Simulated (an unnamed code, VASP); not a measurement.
## LuSe in VASP and in the unnamed code

Contents of POSCAR:

```
LuSe
1.0
    0.0000000000      2.7942710000      2.7942710000
    2.7942710000      0.0000000000      2.7942710000
    2.7942710000      2.7942710000      0.0000000000
Lu Se
1 1
Direct
    0.0000000000      0.0000000000      0.0000000000
    0.5000000000      0.5000000000      0.5000000000
```

The input INCAR.step1:

```
SYSTEM = LuSe
PREC = Accurate
ENCUT = 660
ISMEAR = -1
SIGMA = 0.067
LREAL = .FALSE.
LASPH = .TRUE.
NELM = 120
NBANDS = 22
GGA = PE
ALGO = Normal
EDIFF = 1E-5
LWAVE = .TRUE.
LCHARG = .FALSE.
GGA_COMPAT = .FALSE.
```

File INCAR.step2:

```
SYSTEM = LuSe
PREC = Accurate
ENCUT = 660
EDIFF = 1E-6
ISMEAR = -1
SIGMA = 0.067
LREAL = .FALSE.
LASPH = .TRUE.
NELM = 120
ALGO = Normal
ISIF = 2
LWAVE = .FALSE.
LCHARG = .TRUE.
METAGGA = R2SCAN
LMIXTAU = .TRUE.
LELF = .TRUE.
LVHAR = .TRUE.
NBANDS = 22
ISTART = 1
GGA_COMPAT = .FALSE.
```

KPOINTS

```
Automatic mesh
0
G
  10 10 10
  0 0 0
```

Input for the unnamed code:

```yaml
crystal:
  lattice:
    - [0.0, 2.794271, 2.794271]
    - [2.794271, 0.0, 2.794271]
    - [2.794271, 2.794271, 0.0]
  atoms:
    - { symbol: Lu, position: [0.0, 0.0, 0.0] }
    - { symbol: Se, position: [0.5, 0.5, 0.5] }
  symmetry: { tolerance: 0.0003 }
kpoints:
  mp_grid: { grid: [10, 10, 10], shift: [0, 0, 0] }
  band_path:
    path:
      - [0.0, 0.0, 0.0]
      - [0.5, 0.0, 0.5]
      - [0.625, 0.25, 0.625]
      - [0.375, 0.375, 0.75]
      - [0.0, 0.0, 0.0]
      - [0.5, 0.5, 0.5]
      - [0.5, 0.25, 0.75]
      - [0.5, 0.0, 0.5]
    npoints: 8
magnetization:
  spin_polarized: false
scf:
  occupations: { method: fermi_dirac, width: 0.067 }
  lower_state_search: "off"
  max_iter: 200
hamiltonian:
  pseudopotentials: { kind: paw }
  xc: r2scan
basis:
  ecutwfc: 500
  fft_grid_basis: typed
output:
  forces: true
  stress: true
  eigenvalues: true
  bader: true
  populations: true
  elf: true
  write_potential: true
  volumetric_format: npy
  dos:
    e_range: [-12, 8]
    de: 0.05
    projected: { site_lists: { Lu: [Lu], Se: [Se] } }
checkpoint:
  read: saved_state
```

Alike in both runs: task single point; functional r2SCAN; k mesh 10 × 10 × 10; occupations fermi-dirac, width 0.067 eV; no spin polarisation.

|  | VASP | unnamed code |
| --- | --- | --- |
| version | VASP 6.6.1 | unnamed code |
| potentials or method | VASP PAW PBE potentials, release 64 (Lu, Se) | PAW plane waves |
| plane-wave cutoff (eV) | 660 | 500 |
| valence electrons in the cell | 31 | 41 |

|  | VASP | unnamed code | unnamed code less VASP |
| --- | --- | --- | --- |
| pressure (GPa) | 1.4 | 0.9 | -0.51 |

VASP's potentials were made for PBE, not for r2SCAN. VASP's potentials hold 31 valence electrons a cell and the unnamed code's 41, so a difference there can come from the potentials and not from the codes.

Spin-orbit coupling is off throughout.
